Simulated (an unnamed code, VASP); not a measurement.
# Na in VASP and in the unnamed code

```
Na
1.0
     3.33871    0.00000    0.00000
    -1.66936    2.89141    0.00000
     0.00000    0.00000   20.77969
Na
8
Direct
  0.33333 0.66667 0.75000
  0.66667 0.33333 0.87500
  0.00000 0.00000 0.00000
  0.33333 0.66667 0.12500
  0.66667 0.33333 0.25000
  0.33333 0.66667 0.37500
  0.00000 0.00000 0.50000
  0.66667 0.33333 0.62500
```

Alike in both runs: task single point; functional PBE; k mesh 6 × 6 × 1; occupations gaussian, width 0.1 eV; no spin polarisation.

|  | VASP | unnamed code |
| --- | --- | --- |
| version | VASP 6.6.1 | unnamed code |
| potentials or method | VASP PAW PBE potentials, release 64 (Na_pv) | scalar-relativistic, plane waves, PAW |
| plane-wave cutoff (eV) | 520 | 420 |
| valence electrons in the cell | 56 | 72 |

|  | VASP | unnamed code | unnamed code less VASP |
| --- | --- | --- | --- |
| gap on the k mesh at the Fermi level (eV) | none | none | - |
| pressure (GPa) | 6.2 | 6.2 | -0.05 |
| traceless stress, the component that is largest in VASP (GPa) | 0.40 | 0.40 | 0.000 |

A gap of «none» marks a metal or a gap that the smearing closes. The functional is the same, so the differences come from potentials, cutoffs and numerics. VASP's potentials hold 56 valence electrons a cell and the unnamed code's 72, so a difference there can come from the potentials and not from the codes.

The k mesh is coarse, so the values compare programs but aren't converged.

How long it took:

- unnamed code: 2.6 s of wall time on 1 thread of an Arm Neoverse V2, started by `dft run input.yaml --threads 1 --pin off --max-ram 2560MiB --backend cpu --events-out ev --progress --plain --runs-dir out`.

Each time is that of a single run on a shared host, so it is rough. A time includes anything else that the run computed. The unnamed code was a development build. These times show the scale of the cost.
